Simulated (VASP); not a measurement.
Wanted: the native input for a VASP 6.6.1 run.

```yaml
Task: single point
Functional: PBE
Dispersion: D3(BJ)
Potentials_or_basis: VASP PAW PBE potentials, release 64 (Al, As)
Cutoff: 400 eV
k_mesh: 9 × 9 × 1
Occupations: gaussian, width 0.05 eV
Spin: no spin polarisation
Dipole_correction: yes
Further_INCAR_settings: ALGO = Normal; EDIFF = 1e-06; NBANDS = 16; NELMDL = -8
```

The structure of AlAs lies in POSCAR:

```
AlAs
1.0
    4.0381638196      0.0000000000      0.0000000000
   -2.0190819098      3.4971524524      0.0000000000
    0.0000000000      0.0000000000     18.4172774201
Al As
2 2
Direct
    0.3333333333      0.6666666667      0.2692384220
    1.0000000000      0.0000000000      0.5694260439
    0.6666666667      0.3333333333      0.2443357885
    0.6666666667      0.3333333333      0.5445234103
```

This cell differs from its parent crystal: layers slid over each other.

One way to write it, as run:

INCAR

```
PREC     = Accurate       # precision mode
ENCUT    = 400            # plane-wave cutoff, eV
EDIFF    = 1E-6           # SCF threshold, eV
ISMEAR   = 0              # smearing method
SIGMA    = 0.05           # smearing width, eV
LREAL    = F              # projectors in reciprocal space
LASPH    = T              # aspherical terms in the spheres
NELM     = 120            # most SCF steps
ALGO     = Normal         # electronic algorithm
ISIF     = 2              # what is computed and relaxed
LWAVE    = F              # write WAVECAR
LCHARG   = T              # write CHGCAR
LDIPOL   = T            
IDIPOL   = 3            
DIPOL    = 0.5 0.5 0.407
GGA      = PE             # functional
IVDW     = 12             # dispersion correction
LELF     = T              # ELF
LVHAR    = T            
LVACPOTAV= T            
NBANDS   = 16             # bands
GGA_COMPAT= F            
NELMDL   = -8
```

KPOINTS

```
Automatic mesh
0
Gamma
  9 9 1
```

Potentials or basis: VASP PAW PBE potentials, release 64 (Al, As).

Run with:

```bash
$ cat potpaw_PBE.64/Al/POTCAR potpaw_PBE.64/As/POTCAR > POTCAR
$ mpirun -np 1 vasp_std > vasp.out
```

Results of the run:

* Largest force: 0.042 eV/Å
* Band gap on the k mesh: 0.98 eV (least direct gap 1.34 eV)
* Dispersion energy per atom: -0.150 eV

Caveat: the cell differs from its parent crystal (layers slid over each other).

Run time: 63 s on 1 thread of Intel Xeon 8481C, on a shared host, peak memory 0.3 GiB.
